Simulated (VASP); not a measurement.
# LiCl (Fm-3m) in VASP: settings compared

Aim: see how the results for LiCl move with the level of theory and the settings. Levels: LDA, PBEsol. Tasks: elastic constants, dielectric tensor, vibrations by perturbation theory.

All numbers are computed with VASP 6.6.1; they aren't measurements. Logs are shortened: lines on timing, memory, paths and dates and some standing lists are left out, and cuts for length are marked.

## 1. The cell of the first run

It takes space group Fm-3m (No. 225, cubic). Conventional cell: a = 5.130 Å, b = 5.130 Å, c = 5.130 Å, α = 90.00°, β = 90.00°, γ = 90.00°. Within 3.4 Å of Cl (site symmetry m-3m) lie 6 Li at 2.56 Å. Within 3.4 Å of Li (site symmetry m-3m) lie 6 Cl at 2.56 Å.

## 2. Elastic constants, LDA

Contents of INCAR:

```
PREC = Accurate ; ENCUT = 750
EDIFF = 1E-8 ; ISMEAR = -1
SIGMA = 0.05 ; LREAL = F
LASPH = T ; NELM = 120
ALGO = Normal ; ISIF = 3
LWAVE = F ; LCHARG = T
GGA = CA ; NBANDS = 12
IBRION = 6 ; NFREE = 2
POTIM = 0.015 ; NSW = 1
GGA_COMPAT = F
```

Contents of KPOINTS:

```
Automatic mesh
0
Gamma
  7 7 7
```

Contents of POSCAR:

```
LiCl
1.0
    0.0000000000      2.5647700000      2.5647700000
    2.5647700000      0.0000000000      2.5647700000
    2.5647700000      2.5647700000      0.0000000000
Cl Li
1 1
Direct
    0.5000000000      0.5000000000      0.5000000000
    0.0000000000      0.0000000000      0.0000000000
```

Potentials or basis: VASP PAW LDA potentials, release 64 (Cl, Li_sv).

On the command line:

```
$ cat potpaw_LDA.64/Cl/POTCAR potpaw_LDA.64/Li_sv/POTCAR > POTCAR
$ mpirun -np 1 vasp_std > vasp.out
```

OUTCAR:

```text
PREC = Accurate
   ENCUT = 750
   EDIFF = 1E-8
   ISMEAR = -1
   LREAL = F
   LASPH = T
   NELM = 120
   ISIF = 3
   GGA = CA
   IBRION = 6
   NFREE = 2
   POTIM = 0.015
   NSW = 1

 ion  position               nearest neighbor table
   1  0.500  0.500  0.500-   2 2.56   2 2.56   2 2.56   2 2.56   2 2.56   2 2.56
   2  0.000  0.000  0.000-   1 2.56   1 2.56   1 2.56   1 2.56   1 2.56   1 2.56

  LATTYP: Found a face centered cubic cell.
 ALAT       =     5.1295400000

  Lattice vectors:

 A1 = (   0.0000000000,   2.5647700000,   2.5647700000)
 A2 = (   2.5647700000,   0.0000000000,   2.5647700000)
 A3 = (   2.5647700000,   2.5647700000,   0.0000000000)

Analysis of symmetry for initial positions (statically):
=====================================================================
 Subroutine PRICEL returns:
 Original cell was already a primitive cell.

 Routine SETGRP: Setting up the symmetry group for a
 face centered cubic supercell.

 Subroutine GETGRP returns: Found 48 space group operations
 (whereof 48 operations were pure point group operations)
 out of a pool of 48 trial point group operations.

The static configuration has the point symmetry O_h .

Analysis of symmetry for dynamics (positions and initial velocities):
=====================================================================
 Subroutine PRICEL returns:
 Original cell was already a primitive cell.

 Routine SETGRP: Setting up the symmetry group for a
 face centered cubic supercell.

 Subroutine GETGRP returns: Found 48 space group operations
 (whereof 48 operations were pure point group operations)
 out of a pool of 48 trial point group operations.

The dynamic configuration has the point symmetry O_h .

 Subroutine INISYM returns: Found 48 space group operations
 (whereof 48 operations are pure point group operations),
 and found     1 'primitive' translations

----------------------------------------------------------------------------------------

                                     Primitive cell

  volume of cell :      33.7423

  direct lattice vectors                    reciprocal lattice vectors
     0.000000000  2.564770000  2.564770000    -0.194949255  0.194949255  0.194949255
     2.564770000  0.000000000  2.564770000     0.194949255 -0.194949255  0.194949255
     2.564770000  2.564770000  0.000000000     0.194949255  0.194949255 -0.194949255

  length of vectors
     3.627132518  3.627132518  3.627132518     0.337662014  0.337662014  0.337662014

  position of ions in fractional coordinates (direct lattice)
     0.500000000  0.500000000  0.500000000
     0.000000000  0.000000000  0.000000000

  ion indices of the primitive-cell ions
   primitive index   ion index
                 1           1
                 2           2

----------------------------------------------------------------------------------------

 KPOINTS: Automatic mesh

Automatic generation of k-mesh.
 Grid dimensions read from file:
 generate k-points for:    7    7    7

 Generating k-lattice:

  Cartesian coordinates                     Fractional coordinates (reciprocal lattice)
    -0.027849894  0.027849894  0.027849894     0.142857143  0.000000000  0.000000000
     0.027849894 -0.027849894  0.027849894     0.000000000  0.142857143  0.000000000
[... 107 lines left out ...]
  --------------------------------------------------------------------------------------
  -------------------------------------------------------------------------------------
  Total       -0.6947200     -0.6947200     -0.6947200     -0.0000000     -0.0000000      0.0000000
  in kB      -32.9871765    -32.9871765    -32.9871765     -0.0000000     -0.0000000      0.0000000
  external PRESSURE =     -32.9871765 kB  Pullay stress =       0.0000000 kB
[... 89 lines left out ...]
  FREE ENERGIE OF THE ION-ELECTRON SYSTEM (eV)
  ---------------------------------------------------
  free  energy   TOTEN  =        -8.0688401367 eV

  energy  without entropy=       -8.0688401366  energy(sigma->0) =       -8.06884014

[... ionic steps 4 to 14 ...]

--------------------------------------- Ionic step       15  -------------------------------------------

 number of electron      10.0000003 magnetization

------------------------ aborting loop because EDIFF is reached ----------------------------------------
[... 67 lines left out ...]
--------------------------------------- Ionic step       17  -------------------------------------------

 number of electron      10.0000000 magnetization

 Free energy of the ion-electron system (eV)
  ---------------------------------------------------
  ext. energy  EPLUGINS =         0.00000000
  ---------------------------------------------------
  free energy    TOTEN  =        -8.05948778 eV

  energy without entropy =       -8.05948778  energy(sigma->0) =       -8.05948778

 E-fermi :   1.6701     XC(G=0):  -9.1647

 val. band max:        0.4520394303   @ k =   0.0000   0.0000   0.0000
 cond. band min:       6.4490507791   @ k =   0.0000   0.0000   0.0000
 fundamental gap:      5.9970113488
 Fermi energy:         1.6700907740

 k-point     1 :       0.0000    0.0000    0.0000
  band No.  band energies     occupation
      1     -42.0069      2.00000
      2     -12.8746      2.00000
      3       0.4517      2.00000
      4       0.4520      2.00000
      5       0.4520      2.00000
      6       6.4491      0.00000
      7      12.1863      0.00000
      8      12.1863      0.00000
      9      12.1878      0.00000
     10      14.5570      0.00000
     11      14.5650      0.00000
     12      14.5650      0.00000
[... 331 lines left out ...]
 k-point    24 :       0.0000   -0.4286    0.1429
  band No.  band energies     occupation
      1     -42.0035      2.00000
      2     -12.2322      2.00000
      3      -2.3073      2.00000
      4      -0.4240      2.00000
      5       0.0765      2.00000
      6       7.6188      0.00000
      7       9.6604      0.00000
      8      10.0894      0.00000
      9      12.5066      0.00000
     10      16.4851      0.00000
     11      16.7583      0.00000
     12      17.6004      0.00000

 [... further k-points ...]

------------------------ aborting loop because EDIFF is reached ----------------------------------------

  FORCE on cell =-STRESS in cart. coord.  units (eV):
  Direction    XX          YY          ZZ          XY          YZ          ZX
  --------------------------------------------------------------------------------------
  -------------------------------------------------------------------------------------
  Total       -0.6934701     -0.6953037     -0.6953037     -0.0000000      0.0000000      0.0000000
  in kB      -32.9278254    -33.0148887    -33.0148887     -0.0000000      0.0000000      0.0000000
  external PRESSURE =     -32.9858676 kB  Pullay stress =       0.0000000 kB
[... 17 lines left out ...]
  FREE ENERGIE OF THE ION-ELECTRON SYSTEM (eV)
  ---------------------------------------------------
  free  energy   TOTEN  =        -8.0594877843 eV

  energy  without entropy=       -8.0594877843  energy(sigma->0) =       -8.05948778

 INTERNAL STRAIN TENSORS FROM STRAINED CELLS
 ============================================

 INTERNAL STRAIN TENSOR FOR ION    1 for displacements in x,y,z  (eV/Angst):
          X           Y           Z          XY          YZ          ZX
  --------------------------------------------------------------------------------
  x     0.00000     0.00000     0.00000     0.00000     0.00000     0.00000
  y     0.00000     0.00000     0.00000    -0.00000    -0.00000     0.00000
  z    -0.00000    -0.00000     0.00000     0.00000    -0.00000     0.00000

 INTERNAL STRAIN TENSORS FROM DISPLACED ATOMS
 ============================================

 INTERNAL STRAIN TENSOR FOR ION    1 for displacements in x,y,z  (eV/Angst):
          X           Y           Z          XY          YZ          ZX
  --------------------------------------------------------------------------------
  x     0.00000     0.00000     0.00000     0.00000     0.00000     0.00000
  y     0.00000     0.00000     0.00000     0.00000     0.00000     0.00000
  z     0.00000     0.00000     0.00000     0.00000     0.00000     0.00000

 INTERNAL STRAIN TENSOR FOR ION    2 for displacements in x,y,z  (eV/Angst):
          X           Y           Z          XY          YZ          ZX
  --------------------------------------------------------------------------------
  x     0.00000     0.00000     0.00000     0.00000     0.00000     0.00000
  y     0.00000     0.00000     0.00000     0.00000     0.00000     0.00000
  z     0.00000     0.00000     0.00000     0.00000     0.00000     0.00000

 Eigenvectors and eigenvalues of the dynamical matrix
 ----------------------------------------------------

   1 f  =    4.810937 THz    30.228010 2PiTHz  160.475591 cm-1    19.896429 meV
             X         Y         Z           dx          dy          dz
      2.564770  2.564770  2.564770     0.000000    0.403248    0.000000
      0.000000  0.000000  0.000000     0.000000   -0.915091    0.000000
[... 21 lines left out ...]
   6 f/i=    0.016092 THz     0.101110 2PiTHz    0.536776 cm-1     0.066552 meV
             X         Y         Z           dx          dy          dz
      2.564770  2.564770  2.564770     0.000000    0.000000    0.915091
      0.000000  0.000000  0.000000     0.000000    0.000000    0.403248

--------------------------------------------------------------------------------------------------------

 ELASTIC MODULI CONTR FROM IONIC RELAXATION (kBar)
 Direction    XX          YY          ZZ          XY          YZ          ZX
 --------------------------------------------------------------------------------
 XX           0.0000      0.0000      0.0000      0.0000      0.0000      0.0000
 YY           0.0000      0.0000      0.0000      0.0000      0.0000      0.0000
 ZZ           0.0000      0.0000      0.0000      0.0000      0.0000      0.0000
 XY           0.0000      0.0000      0.0000      0.0000      0.0000      0.0000
 YZ           0.0000      0.0000      0.0000      0.0000      0.0000      0.0000
 ZX           0.0000      0.0000      0.0000      0.0000      0.0000      0.0000
 --------------------------------------------------------------------------------

 TOTAL ELASTIC MODULI (kBar)
 Direction    XX          YY          ZZ          XY          YZ          ZX
 --------------------------------------------------------------------------------
 XX         480.6301    199.6937    199.6937     -0.0000     -0.0000      0.0000
 YY         199.6937    480.6301    199.6937      0.0000      0.0000      0.0000
 ZZ         199.6937    199.6937    480.6301      0.0000      0.0000      0.0000
 XY          -0.0000      0.0000      0.0000    240.2479      0.0000      0.0000
 YZ          -0.0000      0.0000      0.0000      0.0000    240.2479      0.0000
 ZX           0.0000      0.0000      0.0000      0.0000      0.0000    240.2479
 --------------------------------------------------------------------------------
```

Wall time 4.3 min (1 thread of Intel Xeon Platinum 8488C (Sapphire Rapids), shared host); peak memory 0.23 GiB.

What came out:

```yaml
Elastic_constants_C11_C12_C44: 45, 17, 24 GPa
Voigt_bulk_modulus: 26 GPa
Highest_phonon_frequency_at_Γ_LO-TO_splitting_left_out: 160 cm⁻¹
```

Phonon frequencies in cm⁻¹ (negative: imaginary):
| q point | frequencies |
| --- | --- |
| (0.000, 0.000, 0.000) | -1 -1 -1 160 160 160 |

Elastic tensor in Voigt notation (GPa, in the Cartesian axes of the cell as first typed):
```
45 17 17  0  0  0
17 45 17  0  0  0
17 17 45  0  0  0
 0  0  0 24  0  0
 0  0  0  0 24  0
 0  0  0  0  0 24
```

Clamped-ion elastic tensor (GPa):
```
45 17 17  0  0  0
17 45 17  0  0  0
17 17 45  0  0  0
 0  0  0 24  0  0
 0  0  0  0 24  0
 0  0  0  0  0 24
```

On the elastic constants: the cell is under a tension of 3.3 GPa (a pressure of −3.3 GPa), the mean of the first three numbers on the first "in kB" line of OUTCAR. By convention, VASP's IBRION = 6 tables give the curvature of the energy in logarithmic strain, while the moduli and stability follow from the slopes of stress against strain. In a stressed cell the two differ by the pressure in the nine constants of the upper-left block (C11, C12, …, C33). So 3.3 GPa was taken from those nine, and the others, such as C44, are unchanged. That makes C11 45 GPa in place of 48, and the Voigt bulk modulus 26 GPa in place of 29. The table in the OUTCAR excerpt is as VASP printed it.

Caveat: the cell is under stress, which shifts elastic constants.

[end of part 1 of 2]
